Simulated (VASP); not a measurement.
Set up this calculation in VASP 6.6.1, as the native input.

* Task: relaxation of cell and atoms
* Functional: PBE
* Potentials or basis: VASP PAW PBE potentials, release 64 (Lu, Ge_d, O)
* Cutoff: 600 eV
* k mesh: 4 × 4 × 4
* Occupations: gaussian, width 0.1 eV
* Spin: no spin polarisation
* Dipole correction: no
* Further INCAR settings: ALGO = Normal; EDIFF = 1e-07; IBRION = 2; EDIFFG = -0.04; NSW = 90; ISIF = 3

The structure of LuGe3O lies in POSCAR:

```
LuGe3O
1.0
    4.0658556000      0.0000000000      0.0000000000
    0.0000000000      4.0658556000      0.0000000000
    0.0000000000      0.0000000000      5.1507622600
Lu Ge O
1 3 1
Direct
    0.0000000000      0.0000000000      0.0000000000
    0.0000000000      0.5000000000      0.5000000000
    0.5000000000      0.0000000000      0.5000000000
    0.5000000000      0.5000000000      0.1076000000
    0.5000000000      0.5000000000      0.6650000200
```

The cell was generated, and may not be a known phase.

One way to write it, as run:

INCAR

```
SYSTEM = LuGe3O
ALGO     = Normal         ! electronic algorithm
EDIFF    = 1E-7           ! SCF threshold, eV
EDIFFG   = -0.04          ! ionic threshold
ENCUT    = 600            ! plane-wave cutoff, eV
GGA      = PE             ! functional
IBRION   = 2              ! ionic algorithm
ISIF     = 3              ! what is computed and relaxed
ISMEAR   = 0              ! smearing method
LASPH    = .True.         ! aspherical terms in the spheres
LCHARG   = .False.        ! write CHGCAR
LREAL    = .False.        ! projectors in reciprocal space
LWAVE    = .False.        ! write WAVECAR
NELM     = 60             ! most SCF steps
NSW      = 90             ! ionic steps
PREC     = Accurate       ! precision mode
SIGMA    = 0.1            ! smearing width, eV
```

KPOINTS

```
k-points
0
Gamma
  4 4 4
  0 0 0
```

Potentials or basis: VASP PAW PBE potentials, release 64 (Lu, Ge_d, O).

Run with:

```sh
$ cat potpaw_PBE.64/Lu/POTCAR potpaw_PBE.64/Ge_d/POTCAR potpaw_PBE.64/O/POTCAR > POTCAR
$ mpirun -np 1 vasp_std > vasp.out
```

Results of the run:

- Relaxed volume: 17.82 Å³/atom
- Relaxed cell: a = 4.544 Å, b = 4.544 Å, c = 4.315 Å, α = 90.00°, β = 90.00°, γ = 90.00°
- Space group after relaxing (to 0.1 Å): P4mm (No. 99)
- Energy gained by relaxing: 198.8 meV/atom
- Ionic steps: 18
- Pressure after relaxing: 0.0 GPa
- Largest force after relaxing: 0.030 eV/Å
- Band gap on the k mesh: zero (an odd number of electrons rules out a gap without spin polarisation)

Caveat: the k points lie up to 0.36 Å⁻¹ apart in the final cell, too coarse for converged energies and pressures of a metal; a cell axis changed by over 15 % at a fixed basis, so the end point is rough; spin-orbit coupling is left out, which moves the levels of the heavy elements; an odd number of electrons without spin polarisation forces a metal; a magnetic or distorted state may lie lower.

It took 9.5 min on 1 thread of Intel(R) Xeon(R) 6975P-C (Granite Rapids) (shared host), peak memory 0.26 GiB.
